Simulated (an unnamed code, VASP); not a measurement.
**Two plane-wave programs on Sr**

File INCAR:

```
ALGO = Normal
EDIFF = 1E-6
ENCUT = 500
GGA_COMPAT = False
ISIF = 2
ISMEAR = 0
LASPH = True
LCHARG = True
LELF = True
LREAL = False
LVHAR = True
LWAVE = False
NBANDS = 11
NELM = 120
PREC = Accurate
SIGMA = 0.05
```

The input KPOINTS:

```
k-points
0
Gamma
  10 10 10
```

The input POSCAR:

```
Sr
1.0
    0.0000000000      3.0674189640      3.0674189640
    3.0674189640      0.0000000000      3.0674189640
    3.0674189640      3.0674189640      0.0000000000
Sr
1
Direct
    0.0000000000      0.0000000000      0.0000000000
```

Input for the unnamed code:

```yaml
crystal:
  lattice:
    - [0.0, 3.067418964, 3.067418964]
    - [3.067418964, 0.0, 3.067418964]
    - [3.067418964, 3.067418964, 0.0]
  atoms:
    - { symbol: Sr, position: [0.0, 0.0, 0.0] }
basis:
  ecutwfc: 420
kpoints:
  mp_grid: { grid: [10, 10, 10] }
hamiltonian:
  xc: lda
scf:
  occupations: { method: gaussian, width: 0.05 }
output:
  forces: true
  stress: true
  eigenvalues: true
```

Alike in both runs: task single point; functional LDA; k mesh 10 × 10 × 10; occupations gaussian, width 0.05 eV; no spin polarisation.

```csv
,VASP,unnamed code
version,VASP 6.6.1,unnamed code
potentials or method,"VASP PAW LDA potentials, release 64 (Sr_sv)","scalar-relativistic, plane waves, PAW"
plane-wave cutoff (eV),500,420
valence electrons in the cell,10,10
```

|  | VASP | unnamed code | unnamed code less VASP |
| --- | --- | --- | --- |
| gap on the k mesh at the Fermi level (eV) | none | none | - |
| pressure (GPa) | -1.8 | -1.8 | +0.01 |

LDA's correlation is that of Perdew and Zunger in VASP and of Perdew and Wang (1992) in the unnamed code. A gap of «none» marks a metal or a gap that the smearing closes.

Run times:

|  | unnamed code | VASP |
| --- | --- | --- |
| wall time | 3.3 s | not given |
| run on | 1 thread | 1 core |
| processor | not recorded | Intel Xeon Platinum 8259CL (Skylake/Cascade Lake) |
| launch command | `dft run input.yaml --threads 1 --pin off --max-ram 1331MiB --backend cpu --events-out ev --progress --plain --runs-dir out` | `mpirun -np 1 vasp_std > vasp.out` |

Each time is that of a single run on a shared host, so it is rough. A time includes anything else that the run computed. The unnamed code was a development build. These times show the scale of the cost.
